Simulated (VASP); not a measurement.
A run of VASP 6.6.1 is set up as follows.

The input INCAR:

```
  PREC = Accurate
  ENCUT = 500
  EDIFF = 1E-8
  ISMEAR = 0
  SIGMA = 0.01
  LREAL = False
  LASPH = True
  NELM = 120
  ALGO = Normal
  ISIF = 2
  LWAVE = False
  LCHARG = False
  IBRION = 8
  NSW = 1
  GGA_COMPAT = False
```

The input KPOINTS:

```
Automatic mesh
0
Gamma
  7 7 7
```

The input POSCAR:

```
Si
1.0
    0.0000000000      2.7404286781      2.7404286781
    2.7404286781      0.0000000000      2.7404286781
    2.7404286781      2.7404286781      0.0000000000
Si
2
Direct
    0.7500000000      0.7500000000      0.7500000000
    0.5000000000      0.5000000000      0.5000000000
```

Potentials or basis: VASP PAW LDA potentials, release 64 (Si).

Launch:

```bash
$ cat potpaw_LDA.64/Si/POTCAR > POTCAR
$ mpirun -np 1 vasp_std > vasp.out
```

Problem. Estimate the highest phonon frequency at Γ.

Solution. 492 cm⁻¹.

Phonon frequencies in cm⁻¹ (negative: imaginary):
```csv
q point,frequencies
"(0.000, 0.000, 0.000)",0 0 0 492 492 492
```

Caveat: the cell stands under pressure or tension, which shifts response properties.

The LDA phonon run behind this took 36 s on one MPI rank of Intel Xeon (Emerald Rapids). The host was shared, so the time is rough.
